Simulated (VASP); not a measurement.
Here is a VASP 6.6.1 calculation.

File INCAR:

```
SYSTEM = SnSe
ALGO     = Normal         ! electronic algorithm
EDIFF    = 1E-6           ! SCF threshold, eV
ENCUT    = 520            ! plane-wave cutoff, eV
GGA      = CA             ! functional
ISIF     = 2              ! what is computed and relaxed
ISMEAR   = 0              ! smearing method
LASPH    = .TRUE.         ! aspherical terms in the spheres
LCHARG   = .FALSE.        ! write CHGCAR
LREAL    = .FALSE.        ! projectors in reciprocal space
LWAVE    = .FALSE.        ! write WAVECAR
NBANDS   = 28             ! bands
NELM     = 60             ! most SCF steps
PREC     = Accurate       ! precision mode
SIGMA    = 0.05           ! smearing width, eV
```

The input KPOINTS:

```
k-points
0
G
  6 6 4
  0 0 0
```

POSCAR

```
SnSe
1.0
    4.4138872417      0.0000000000      0.0000000000
    0.0000000000      4.4138872417      0.0000000000
    0.0000000000      0.0000000000     11.3204128939
Sn Se
2 2
Direct
    0.5000000000      0.0000000000      0.3722291100
    0.0000000000      0.5000000000      0.6277708900
    0.5000000000      0.0000000000      0.6160394900
    0.0000000000      0.5000000000      0.3839605100
```

Potentials or basis: VASP PAW LDA potentials, release 64 (Sn_d, Se).

Run with:

```console
$ cat potpaw_LDA.64/Sn_d/POTCAR potpaw_LDA.64/Se/POTCAR > POTCAR
$ mpirun -np 1 vasp_std > vasp.out
```

(1) Estimate the largest force.

(2) What does it give for the band gap on the k mesh?

## Answers

(1) 0.735 eV/Å.

(2) 1.50 eV (least direct gap 1.52 eV).

Caveat: the cell differs from its parent crystal (strain +0.030 along x and y, +0.030 along z); there is no dipole correction, which matters where the two faces differ; spin-orbit coupling is left out, which moves the levels of the heavy elements.

Run time: the LDA single point behind this (4 atoms in its input) took 2.9 min on one MPI rank of Intel Xeon 8481C. The host was shared with other jobs.
